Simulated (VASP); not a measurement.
# Ca2PbAu2 (P4/mbm) in VASP: single point with LDA

Aim: the single point of Ca2PbAu2 with LDA.

All numbers are computed with VASP 6.6.1; they aren't measurements. Logs are shortened: lines on timing, memory, paths and dates and some standing lists are left out, and cuts for length are marked.

## 1. The cell of the first run

The structure is tetragonal, space group P4/mbm (No. 127). The conventional cell has a = 8.124 Å, b = 8.124 Å, c = 3.866 Å, α = 90.00°, β = 90.00°, γ = 90.00°. Ca (site symmetry m2m) has 6 Au at 3.04 to 3.11 Å and 4 Pb at 3.57 Å and 3 Ca at 3.87 to 3.98 Å within 4.0 Å. Within 3.7 Å of Au (site symmetry m2m) lie 1 Au at 2.82 Å and 6 Ca at 3.04 to 3.11 Å and 2 Pb at 3.22 Å. Within 4.2 Å of Pb (site symmetry 4/m) lie 4 Au at 3.22 Å and 8 Ca at 3.57 Å and 2 Pb at 3.87 Å.

## 2. Single point, LDA

The input, INCAR:

```
PREC = Accurate
ENCUT = 520
EDIFF = 1E-6
ISMEAR = -1
SIGMA = 0.1
LREAL = F
LASPH = T
NELM = 80
ALGO = Normal
ISIF = 2
LWAVE = F
LCHARG = T
GGA = CA
LELF = T
LVHAR = T
NBANDS = 67
```

The input, KPOINTS:

```
Automatic mesh
0
Gamma
  4 4 9
```

The input, POSCAR:

```
Ca2PbAu2
1.0
    8.1242870700      0.0000000000      0.0000000000
    0.0000000000      8.1242870700      0.0000000000
    0.0000000000      0.0000000000      3.8664652600
Ca Au Pb
4 4 2
Direct
    0.1733000000      0.6733000000      0.5000000000
    0.3267000000      0.1733000000      0.5000000000
    0.8267000000      0.3267000000      0.5000000000
    0.6733000000      0.8267000000      0.5000000000
    0.6228400000      0.1228400000      0.0000000000
    0.8771600000      0.6228400000      0.0000000000
    0.3771600000      0.8771600000      0.0000000000
    0.1228400000      0.3771600000      0.0000000000
    0.0000000000      0.0000000000      0.0000000000
    0.5000000000      0.5000000000      0.0000000000
```

Potentials or basis: VASP PAW LDA potentials, release 64 (Ca_sv, Au, Pb_d).

The run is started by

```bash
> cat potpaw_LDA.64/Ca_sv/POTCAR potpaw_LDA.64/Au/POTCAR potpaw_LDA.64/Pb_d/POTCAR > POTCAR
> mpirun -np 1 vasp_std > vasp.out
```

OUTCAR:

```text
PREC = Accurate
   ENCUT = 520
   EDIFF = 1E-6
   ISMEAR = -1
   LREAL = F
   LASPH = T
   NELM = 80
   ISIF = 2
   GGA = CA

 ion  position               nearest neighbor table
   1  0.173  0.673  0.500-   7 3.04   7 3.04   8 3.11   6 3.11   6 3.11   8 3.11  10 3.57   9 3.57
                             9 3.57  10 3.57
   2  0.327  0.173  0.500-   8 3.04   8 3.04   5 3.11   5 3.11   7 3.11   7 3.11  10 3.57   9 3.57
                             9 3.57  10 3.57
   3  0.827  0.327  0.500-   5 3.04   5 3.04   8 3.11   6 3.11   6 3.11   8 3.11  10 3.57   9 3.57
                             9 3.57  10 3.57
   4  0.673  0.827  0.500-   6 3.04   6 3.04   7 3.11   5 3.11   5 3.11   7 3.11  10 3.57   9 3.57
                             9 3.57  10 3.57
   5  0.623  0.123  0.000-   7 2.82   3 3.04   3 3.04   2 3.11   2 3.11   4 3.11   4 3.11  10 3.22
                             9 3.22
   6  0.877  0.623  0.000-   8 2.82   4 3.04   4 3.04   3 3.11   1 3.11   3 3.11   1 3.11  10 3.22
                             9 3.22
   7  0.377  0.877  0.000-   5 2.82   1 3.04   1 3.04   2 3.11   4 3.11   2 3.11   4 3.11  10 3.22
                             9 3.22
   8  0.123  0.377  0.000-   6 2.82   2 3.04   2 3.04   1 3.11   1 3.11   3 3.11   3 3.11  10 3.22
                             9 3.22
   9  0.000  0.000  0.000-   5 3.22   6 3.22   7 3.22   8 3.22   1 3.57   2 3.57   3 3.57   4 3.57
                             1 3.57   2 3.57   3 3.57   4 3.57
  10  0.500  0.500  0.000-   5 3.22   6 3.22   7 3.22   8 3.22   1 3.57   2 3.57   3 3.57   4 3.57
                             1 3.57   2 3.57   3 3.57   4 3.57

  LATTYP: Found a simple tetragonal cell.
 ALAT       =     8.1242870700
 C/A-ratio  =     0.4759144066

  Lattice vectors:

 A1 = (   8.1242870700,   0.0000000000,   0.0000000000)
 A2 = (   0.0000000000,   8.1242870700,   0.0000000000)
 A3 = (   0.0000000000,   0.0000000000,   3.8664652600)

Analysis of symmetry for initial positions (statically):
=====================================================================
 Subroutine PRICEL returns:
 Original cell was already a primitive cell.

 Routine SETGRP: Setting up the symmetry group for a
 simple tetragonal supercell.

 Subroutine GETGRP returns: Found 16 space group operations
 (whereof  8 operations were pure point group operations)
 out of a pool of 16 trial point group operations.

The static configuration has the point symmetry C_4h.
 The point group associated with its full space group is D_4h.

Analysis of symmetry for dynamics (positions and initial velocities):
=====================================================================
 Subroutine PRICEL returns:
 Original cell was already a primitive cell.

 Routine SETGRP: Setting up the symmetry group for a
 simple tetragonal supercell.

 Subroutine GETGRP returns: Found 16 space group operations
 (whereof  8 operations were pure point group operations)
 out of a pool of 16 trial point group operations.

The dynamic configuration has the point symmetry C_4h.
 The point group associated with its full space group is D_4h.

 Subroutine INISYM returns: Found 16 space group operations
 (whereof  8 operations are pure point group operations),
 and found     1 'primitive' translations

----------------------------------------------------------------------------------------

                                     Primitive cell

  volume of cell :     255.2023

  direct lattice vectors                    reciprocal lattice vectors
     8.124287070  0.000000000  0.000000000     0.123087723  0.000000000  0.000000000
     0.000000000  8.124287070  0.000000000     0.000000000  0.123087723  0.000000000
     0.000000000  0.000000000  3.866465260     0.000000000  0.000000000  0.258634161

  length of vectors
     8.124287070  8.124287070  3.866465260     0.123087723  0.123087723  0.258634161

  position of ions in fractional coordinates (direct lattice)
     0.173300000  0.673300000  0.500000000
     0.326700000  0.173300000  0.500000000
     0.826700000  0.326700000  0.500000000
     0.673300000  0.826700000  0.500000000
     0.622840000  0.122840000  0.000000000
     0.877160000  0.622840000  0.000000000
     0.377160000  0.877160000  0.000000000
     0.122840000  0.377160000  0.000000000
     0.000000000  0.000000000  0.000000000
     0.500000000  0.500000000  0.000000000

  ion indices of the primitive-cell ions
   primitive index   ion index
                 1           1
                 2           2
                 3           3
                 4           4
                 5           5
                 6           6
                 7           7
                 8           8
                 9           9
                10          10

----------------------------------------------------------------------------------------

 KPOINTS: Automatic mesh

Automatic generation of k-mesh.
 Grid dimensions read from file:
 generate k-points for:    4    4    9

 Generating k-lattice:

  Cartesian coordinates                     Fractional coordinates (reciprocal lattice)
     0.030771931  0.000000000  0.000000000     0.250000000  0.000000000  0.000000000
     0.000000000  0.030771931  0.000000000     0.000000000  0.250000000  0.000000000
     0.000000000  0.000000000  0.028737129     0.000000000  0.000000000  0.111111111

  Length of vectors
     0.030771931  0.030771931  0.028737129

  Shift w.r.t. Gamma in fractional coordinates (k-lattice)
     0.000000000  0.000000000  0.000000000

 Subroutine IBZKPT returns following result:
 ===========================================

 Found     30 irreducible k-points:

 Following reciprocal coordinates:
            Coordinates               Weight
  0.000000  0.000000  0.000000      1.000000
  0.250000  0.000000  0.000000      4.000000
  0.500000  0.000000  0.000000      2.000000
  0.250000  0.250000  0.000000      4.000000
  0.500000  0.250000  0.000000      4.000000
  0.500000  0.500000  0.000000      1.000000
[... 16 lines left out ...]
  0.500000  0.250000  0.333333      8.000000
  0.500000  0.500000  0.333333      2.000000
 [... further k-points ...]
   k-points           NKPTS =     30   k-points in BZ     NKDIM =     30   number of bands    NBANDS=     67
   number of dos      NEDOS =    301   number of ions     NIONS =     10
   total plane-waves  NPLWV = 108000
   dimension x,y,z NGX =    60 NGY =   60 NGZ =   30
   dimension x,y,z NGXF=   120 NGYF=  120 NGZF=   60
   ions per type =               4   4   2
   NGX,Y,Z   is equivalent  to a cutoff of  12.28, 12.28, 12.90 a.u.
   NGXF,Y,Z  is equivalent  to a cutoff of  24.56, 24.56, 25.80 a.u.
 SYSTEM =  unknown system
   PREC   = accura    normal or accurate (medium, high low for compatibility)
   ISTART =      0    job   : 0-new  1-cont  2-samecut
   ICHARG =      2    charge: 1-file 2-atom 10-const
   ISPIN  =      1    spin polarized calculation?
   LNONCOLLINEAR =      F non collinear calculations
   LSORBIT =      F    spin-orbit coupling
   LASPH  =      T    aspherical Exc in radial PAW
   ENCUT  =  520.0 eV  38.22 Ry    6.18 a.u.  15.11 15.11  7.19*2*pi/ulx,y,z
   NELM   =     80;   NELMIN=  2; NELMDL= -5     # of ELM steps
   EDIFF  = 0.1E-05   stopping-criterion for ELM
   LREAL  =      F    real-space projection
   EDIFFG = 0.1E-04   stopping-criterion for IOM
   NSW    =      0    number of steps for IOM
   IBRION =     -1    ionic relax: 0-MD 1-quasi-New 2-CG
   NFREE  =      0    steps in history (QN), initial steepest desc. (CG)
   ISIF   =      2    stress and relaxation
   ISYM   =      2    0-nonsym 1-usesym 2-fastsym
   POTIM  = 0.5000    time-step for ionic-motion
   TEBEG  =    0.0;   TEEND  =   0.0 temperature during run
   PSTRESS=    0.0 pullay stress
   NELECT =     112.0000    total number of electrons
   NUPDOWN=      -1.0000    fix difference up-down
   EMIN   =  10.00;   EMAX   =-10.00  energy-range for DOS
   EFERMI =   0.00;   METHOD = LEGACY
   ISMEAR =    -1;   SIGMA  =   0.10  broadening in eV -4-tet -1-fermi 0-gaus
   EFERMI_NEDOS =   21; number of points for ismear=-14 and -15
   IALGO  =     38    algorithm
   IMIX   =      4    mixing-type and parameters
     AMIX     =   0.40;   BMIX     =  1.00
     AMIX_MAG =   1.60;   BMIX_MAG =  1.00
  volume/ion in A,a.u.               =      25.52       172.22
  Fermi-wavevector in a.u.,A,eV,Ry     =   1.244092  2.350994 21.058633  1.547766
  Thomas-Fermi vector in A             =   2.378374
   LORBIT       =      0    0 simple, 1 ext, 2 COOP (PROOUT), +10 PAW based schemes
   GGA     = CA    functional components
   LHFCALC =     F    Hartree Fock is set to
   AEXX    =    0.0000 exact exchange contribution
   IVDW    =     0    specifies the selected vdW correction
   LEPSILON=     F    determine dielectric tensor
   LRPA    =     F    only Hartree local field effects (RPA)
 non-spin polarized calculation
  energy-cutoff  :      520.00
  volume of cell :      255.20
 maximum number of plane-waves:      6910
   NGX = 31   NGY = 31   NGZ = 15

 number of electron     112.0000003 magnetization

 Free energy of the ion-electron system (eV)
  ---------------------------------------------------
  ext. energy  EPLUGINS =         0.00000000
  ---------------------------------------------------
  free energy    TOTEN  =       -42.17215795 eV

  energy without entropy =      -42.02866072  energy(sigma->0) =      -42.10040933

 E-fermi :   5.3655     XC(G=0): -10.4103

 val. band max:        5.3147064535   @ k =   0.5000   0.5000   0.2222
 cond. band min:       5.3662034169   @ k =   0.5000   0.2500   0.2222
 fundamental gap:      0.0514969634
 Fermi energy:         5.3655312494

 k-point     1 :       0.0000    0.0000    0.0000
  band No.  band energies     occupation
      1     -35.2358      2.00000
      2     -35.2318      2.00000
      3     -35.2316      2.00000
      4     -35.2316      2.00000
      5     -16.6088      2.00000
      6     -16.6005      2.00000
[... 59 lines left out ...]
     66       8.2006      0.00000
     67       8.6067      0.00000

 k-point     2 :       0.2500    0.0000    0.0000
  band No.  band energies     occupation
      1     -35.2354      2.00000
      2     -35.2328      2.00000
      3     -35.2314      2.00000
      4     -35.2312      2.00000
      5     -16.6088      2.00000
      6     -16.5981      2.00000
[... 59 lines left out ...]
     66       8.4346      0.00000
     67       8.5397      0.00000

 k-point     3 :       0.5000    0.0000    0.0000
  band No.  band energies     occupation
      1     -35.2342      2.00000
      2     -35.2342      2.00000
      3     -35.2312      2.00000
      4     -35.2312      2.00000
      5     -16.6057      2.00000
      6     -16.6057      2.00000
[... 1459 lines left out ...]
     66       8.3051      0.00000
     67       8.5467      0.00000

 k-point    24 :       0.5000    0.5000    0.3333
  band No.  band energies     occupation
      1     -35.2291      2.00000
      2     -35.2291      2.00000
      3     -35.2270      2.00000
      4     -35.2270      2.00000
      5     -16.5835      2.00000
      6     -16.5835      2.00000
[... 59 lines left out ...]
     66       8.1669      0.00000
     67       8.6412      0.00000

 [... further k-points ...]

------------------------ aborting loop because EDIFF is reached ----------------------------------------

  FORCE on cell =-STRESS in cart. coord.  units (eV):
  Direction    XX          YY          ZZ          XY          YZ          ZX
  --------------------------------------------------------------------------------------
  -------------------------------------------------------------------------------------
  Total       -8.1108371     -8.1108371     -6.7714904      0.0000000      0.0000000     -0.0000000
  in kB      -50.9203791    -50.9203791    -42.5118709      0.0000000      0.0000000     -0.0000000
  external PRESSURE =     -48.1175430 kB  Pullay stress =       0.0000000 kB

 VOLUME and BASIS-vectors are now :
 -----------------------------------------------------------------------------
  energy-cutoff  :      520.00
  volume of cell :      255.20
      direct lattice vectors                 reciprocal lattice vectors
     8.124287070  0.000000000  0.000000000     0.123087723  0.000000000  0.000000000
     0.000000000  8.124287070  0.000000000     0.000000000  0.123087723  0.000000000
     0.000000000  0.000000000  3.866465260     0.000000000  0.000000000  0.258634161

 POSITION                                       TOTAL-FORCE (eV/Angst)
 -----------------------------------------------------------------------------------
      1.40794      5.47008      1.93323        -0.024788     -0.024788      0.000000
      2.65420      1.40794      1.93323         0.024788     -0.024788     -0.000000
      6.71635      2.65420      1.93323         0.024788      0.024788     -0.000000
      5.47008      6.71635      1.93323        -0.024788      0.024788      0.000000
      5.06013      0.99799      0.00000        -0.064423     -0.064423      0.000000
      7.12630      5.06013      0.00000         0.064423     -0.064423      0.000000
      3.06416      7.12630      0.00000         0.064423      0.064423      0.000000
      0.99799      3.06416      0.00000        -0.064423      0.064423     -0.000000
      0.00000      0.00000      0.00000         0.000000     -0.000000      0.000000
      4.06214      4.06214      0.00000         0.000000     -0.000000      0.000000
 -----------------------------------------------------------------------------------
    total drift:                                0.000000      0.000000      0.000000

  FREE ENERGIE OF THE ION-ELECTRON SYSTEM (eV)
  ---------------------------------------------------
  free  energy   TOTEN  =       -42.1721579480 eV

  energy  without entropy=      -42.0286607186  energy(sigma->0) =      -42.10040933
```

Run time: 18 min. Hardware: 1 thread of Intel Xeon 8259CL, shared host; peak memory 0.54 GiB.

Results:

```yaml
Free_energy: -42.1722 eV
Pressure: -4.8 GPa
Largest_force: 0.091 eV/Å
Band_gap_on_the_k_mesh: zero (bands 56 and 57 overlap by 2.21 eV)
```

Forces in eV/Å, atoms in the order of the input:
```
Ca  -0.025 -0.025  0.000
Ca   0.025 -0.025  0.000
Ca   0.025  0.025  0.000
Ca  -0.025  0.025  0.000
Au  -0.064 -0.064  0.000
Au   0.064 -0.064  0.000
Au   0.064  0.064  0.000
Au  -0.064  0.064  0.000
Pb   0.000  0.000  0.000
Pb   0.000  0.000  0.000
```

Caveat: the cell stands under tension; spin-orbit coupling is left out, which moves the levels of the heavy elements.

The gap in the log of VASP goes by the Fermi energy; the results here count the filled bands.